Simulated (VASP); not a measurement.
A run of VASP 6.6.1:

Contents of INCAR:

```
PREC = Accurate ; ENCUT = 500
EDIFF = 1E-7 ; ISMEAR = 0
SIGMA = 0.02 ; LREAL = F
LASPH = T ; NELM = 120
ALGO = Normal ; ISIF = 3
LWAVE = F ; LCHARG = F
GGA = CA ; IBRION = 2
NSW = 100 ; EDIFFG = -0.002
GGA_COMPAT = F ; NELMIN = 4
```

File KPOINTS:

```
regular mesh
0
Gamma
  6 6 6
```

Contents of POSCAR:

```
SnSe
1.0
    0.0000000000      3.0104337100      3.0104337100
    3.0104337100      0.0000000000      3.0104337100
    3.0104337100      3.0104337100      0.0000000000
Sn Se
1 1
Direct
    0.0000000000      0.0000000000      0.0000000000
    0.5000000000      0.5000000000      0.5000000000
```

Potentials or basis: VASP PAW LDA potentials, release 64 (Sn_d, Se).

Command:

```bash
$ cat potpaw_LDA.64/Sn_d/POTCAR potpaw_LDA.64/Se/POTCAR > POTCAR
$ mpirun -np 1 vasp_std > vasp.out
```

Hardware: 1 thread of Intel Xeon 8259CL, on a shared host.

Question: Estimate the wall time of this run.

Answer: Wall time 25 s on 1 thread of Intel Xeon 8259CL (shared host), peak memory 0.17 GiB. Counts: scf iterations 30, k points 16, ion steps 3.
